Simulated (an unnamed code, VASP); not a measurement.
**Sn in VASP and in the unnamed code**

File INCAR:

```
SYSTEM = Sn
  PREC = Accurate
  ENCUT = 520
  EDIFF = 1E-6
  ISMEAR = 0
  SIGMA = 0.1
  LREAL = .False.
  LASPH = .True.
  NELM = 80
  ALGO = Normal
  ISIF = 2
  LWAVE = .False.
  LCHARG = .True.
  LDIPOL = .True.
  IDIPOL = 3
  DIPOL = 0.5 0.5 0.500
  GGA = PS
  LELF = .True.
  LVHAR = .True.
  LVACPOTAV = .True.
  NBANDS = 81
```

File KPOINTS:

```
regular mesh
0
Gamma
  2 2 1
  0 0 0
```

POSCAR

```
Sn
1.0
    4.6255804191      0.0000000000      0.0000000000
    0.0000000000      6.5415585626      0.0000000000
    0.0000000000      0.0000000000     24.2511608383
Sn
10
Direct
    0.5000000000      0.0000000000      0.3092635462
    0.0000000000      0.2500000000      0.3092635462
    0.0000000000      0.5000000000      0.4046317731
    0.5000000000      0.7500000000      0.4046317731
    0.5000000000      0.0000000000      0.5000000000
    0.0000000000      0.2500000000      0.5000000000
    0.0000000000      0.5000000000      0.5953682269
    0.5000000000      0.7500000000      0.5953682269
    0.5000000000      0.0000000000      0.6907364538
    0.0000000000      0.2500000000      0.6907364538
```

Input for the unnamed code:

```yaml
crystal:
  lattice:
    - [4.6255804191, 0.0, 0.0]
    - [0.0, 6.5415585626, 0.0]
    - [0.0, 0.0, 24.2511608383]
  atoms:
    - { symbol: Sn, position: [0.5, 0.0, 0.3092635462] }
    - { symbol: Sn, position: [0.0, 0.25, 0.3092635462] }
    - { symbol: Sn, position: [0.0, 0.5, 0.4046317731] }
    - { symbol: Sn, position: [0.5, 0.75, 0.4046317731] }
    - { symbol: Sn, position: [0.5, 0.0, 0.5] }
    - { symbol: Sn, position: [0.0, 0.25, 0.5] }
    - { symbol: Sn, position: [0.0, 0.5, 0.5953682269] }
    - { symbol: Sn, position: [0.5, 0.75, 0.5953682269] }
    - { symbol: Sn, position: [0.5, 0.0, 0.6907364538] }
    - { symbol: Sn, position: [0.0, 0.25, 0.6907364538] }
basis:
  ecutwfc: 420
kpoints:
  mp_grid: { grid: [2, 2, 1] }
hamiltonian:
  xc: pbesol
scf:
  occupations: { method: gaussian, width: 0.1 }
output:
  forces: true
  stress: true
  eigenvalues: true
efield:
  axis: 3
  dipole_correction: true
  ramp_width: 0.04
```

Alike in both runs: task single point; functional PBEsol; k mesh 2 × 2 × 1; occupations gaussian, width 0.1 eV; no spin polarisation.

```csv
,VASP,unnamed code
version,VASP 6.6.1,unnamed code
potentials or method,"VASP PAW PBE potentials, release 64 (Sn_d)","scalar-relativistic, plane waves, PAW"
plane-wave cutoff (eV),520,420
valence electrons in the cell,140,140
```

```csv
,VASP,unnamed code,unnamed code less VASP
gap on the k mesh at the Fermi level (eV),none,none,-
rms of the force components (eV/Å),0.047,0.047,+0.0004
"work function, face that differs most (eV)",4.35,4.35,0.000
```

VASP's potentials were made for PBE, not for PBEsol. Atom by atom the forces differ by 0.001 eV/Å (rms over components). A gap of «none» marks a metal or a gap that the smearing closes.

The k mesh is coarse, so the values compare programs but aren't converged.

How long it took:

- unnamed code: 13 s of wall time on 1 thread of an Arm Neoverse V2, started by `dft run input.yaml --threads 1 --pin off --max-ram 2560MiB --backend cpu --events-out ev --progress --plain --runs-dir out`.

Each run was timed once on a shared host, so it is rough. A run may also have computed things that aren't shown. The unnamed code was a development build. These times show the scale of the cost.
